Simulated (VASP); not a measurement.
Write the native input for VASP 6.6.1 that does the following.

```yaml
Task: single point
Functional: LDA
Potentials_or_basis: VASP PAW LDA potentials, release 64 (In_d, O)
Cutoff: 520 eV
k_mesh: 6 × 6 × 6
Occupations: gaussian, width 0.05 eV
Spin: no spin polarisation
Dipole_correction: no
Further_INCAR_settings: ALGO = Normal; EDIFF = 1e-07; NBANDS = 55
```

The structure of In2O3 lies in POSCAR:

```
In2O3
1.0
    2.9493640452      1.7028161254      4.9823449044
   -2.9493640452      1.7028161254      4.9823449044
    0.0000000000     -3.4056322508      4.9823449044
In O
4 6
Direct
    0.3576778379      0.3576778379      0.3576778379
    0.1423221621      0.1423221621      0.1423221621
    0.6423221621      0.6423221621      0.6423221621
    0.8576778379      0.8576778379      0.8576778379
    0.5455327428      0.9544672572      0.2500000000
    0.2500000000      0.5455327428      0.9544672572
    0.9544672572      0.2500000000      0.5455327428
    0.4544672572      0.0455327428      0.7500000000
    0.7500000000      0.4544672572      0.0455327428
    0.0455327428      0.7500000000      0.4544672572
```

This cell differs from its parent crystal: strain +0.080 along x and y, +0.040 along z.

These files were run (other wordings do the same):

INCAR

```
SYSTEM = In2O3
PREC = Accurate
ENCUT = 520
EDIFF = 1E-7
ISMEAR = 0
SIGMA = 0.05
LREAL = .FALSE.
LASPH = .TRUE.
NELM = 80
ALGO = Normal
ISIF = 2
LWAVE = .FALSE.
LCHARG = .FALSE.
GGA = CA
NBANDS = 55
```

KPOINTS

```
regular mesh
0
G
  6 6 6
  0 0 0
```

Potentials or basis: VASP PAW LDA potentials, release 64 (In_d, O).

Launch:

```bash
$ cat potpaw_LDA.64/In_d/POTCAR potpaw_LDA.64/O/POTCAR > POTCAR
$ mpirun -np 1 vasp_std > vasp.out
```

It gave:

- Pressure: -22.8 GPa
- Largest force: 0.205 eV/Å
- Band gap on the k mesh: zero (filled and empty bands touch)

Caveat: the cell differs from its parent crystal (strain +0.080 along x and y, +0.040 along z); the stress differs along the axes, from -26 to -17 GPa; semilocal functionals underestimate gaps, and a narrow one can read as zero; spin-orbit coupling is left out, which moves the levels of the heavy elements.

Wall time 3 min on 1 thread of Intel(R) Xeon(R) 6975P-C (Granite Rapids) (shared host), peak memory 0.36 GiB.
